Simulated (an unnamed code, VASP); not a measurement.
# Two plane-wave programs on GaN

Contents of INCAR:

```
SYSTEM = GaN
PREC = Accurate
ENCUT = 520
EDIFF = 1E-6
ISMEAR = 0
SIGMA = 0.05
LREAL = .FALSE.
LASPH = .TRUE.
NELM = 80
ALGO = Normal
ISIF = 2
LWAVE = .FALSE.
LCHARG = .TRUE.
GGA = PE
LELF = .TRUE.
LVHAR = .TRUE.
NBANDS = 16
```

Contents of KPOINTS:

```
regular mesh
0
G
  10 10 10
  0 0 0
```

File POSCAR:

```
GaN
1.0
    0.0000000000      2.2742384928      2.2742384928
    2.2742384928      0.0000000000      2.2742384928
    2.2742384928      2.2742384928      0.0000000000
Ga N
1 1
Direct
    0.0000000000      0.0000000000      0.0000000000
    0.6510657850      0.6510657850      0.7789771607
```

Input for the unnamed code:

```yaml
crystal:
  lattice:
    - [0.0, 2.2742384928, 2.2742384928]
    - [2.2742384928, 0.0, 2.2742384928]
    - [2.2742384928, 2.2742384928, 0.0]
  atoms:
    - { symbol: Ga, position: [0.0, 0.0, 0.0] }
    - { symbol: "N", position: [0.651065785, 0.651065785, 0.7789771607] }
basis:
  ecutwfc: 420
kpoints:
  mp_grid: { grid: [10, 10, 10] }
hamiltonian:
  xc: pbe
scf:
  occupations: { method: gaussian, width: 0.05 }
output:
  forces: true
  stress: true
  eigenvalues: true
  write_density: true
  write_potential: true
  elf: true
  volumetric_format: npy
```

Alike in both runs: task single point; functional PBE; k mesh 10 × 10 × 10; occupations gaussian, width 0.05 eV; no spin polarisation.

|  | VASP | unnamed code |
| --- | --- | --- |
| version | VASP 6.6.1 | unnamed code |
| potentials or method | VASP PAW PBE potentials, release 64 (Ga_d, N), cutoff 520 eV | scalar-relativistic, plane waves, PAW |
| valence electrons in the cell | 18 | 18 |

|  | VASP | unnamed code | unnamed code less VASP |
| --- | --- | --- | --- |
| gap on the k mesh at the Fermi level (eV) | 1.27 | 1.27 | -0.002 |
| least direct gap on the mesh (eV) | 1.33 | 1.33 | -0.002 |
| pressure (GPa) | 14.2 | 14.6 | +0.46 |
| traceless stress, the component that is largest in VASP (GPa) | -19.27 | -19.95 | -0.684 |
| rms of the force components (eV/Å) | 1.984 | 2.018 | +0.0341 |

Atom by atom the forces differ by 0.035 eV/Å (rms over components). The functional is the same, so the differences come from potentials, cutoffs and numerics.

How long it took:

- unnamed code: 5.5 s of wall time on 2 threads of an Arm Neoverse V2, started by `dft run input.yaml --threads 2 --pin off --max-ram 5120MiB --backend cpu --events-out ev --progress --plain --runs-dir out`.

Each run was timed once on a shared host, so it is rough. A run may also have computed things that aren't shown. The unnamed code was a development build. These times show the scale of the cost.
